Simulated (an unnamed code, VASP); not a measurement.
One calculation of InAs, two programs

```
CELL_PARAMETERS angstrom
0.01801 3.02533 3.00247
3.02533 0.01801 3.00247
3.04334 3.04334 0.00000
ATOMIC_POSITIONS crystal
In 0.00101 0.00101 0.99899
As 0.24899 0.24899 0.25101
```

Change from the starting cell: strained cell.

Alike in both runs: functional LDA; k mesh 10 × 10 × 10; occupations gaussian, width 0.1 eV; no spin polarisation.

The unnamed code relaxed the structure, and its values are those at the end. VASP's run is a single point on that final structure, the one shown.

|  | VASP | unnamed code |
| --- | --- | --- |
| version | VASP 6.6.1 | unnamed code |
| potentials or method | VASP PAW LDA potentials, release 64 (In_d, As), cutoff 500 eV | scalar-relativistic, plane waves, PAW |
| valence electrons in the cell | 18 | 28 |

The unnamed code gave:

* gap on the k mesh at the Fermi level (eV): none
* pressure (GPa): -0.3

Problem. Estimate VASP's values.

Solution. gap on the k mesh at the Fermi level (eV): none; pressure (GPa): -0.1.

LDA's correlation is that of Perdew and Zunger in VASP and of Perdew and Wang (1992) in the unnamed code. A gap of «none» marks a metal or a gap that the smearing closes. VASP's potentials hold 18 valence electrons a cell and the unnamed code's 28, so a difference there can come from the potentials and not from the codes. The unnamed code's warnings: stress scf threshold loose.

Cost of the runs:

- unnamed code: 4.9 s of wall time on 4 threads of an Intel Xeon Platinum 8488C (Sapphire Rapids), started by `dft run input.yaml --threads 4 --pin off --max-ram 8192MiB --backend cpu --events-out ev --progress --plain --runs-dir out`.

Each run was timed once on a shared host, so it is rough. The unnamed code's time covers its whole relaxation, of 2 steps. The unnamed code was a development build. These times show the scale of the cost.
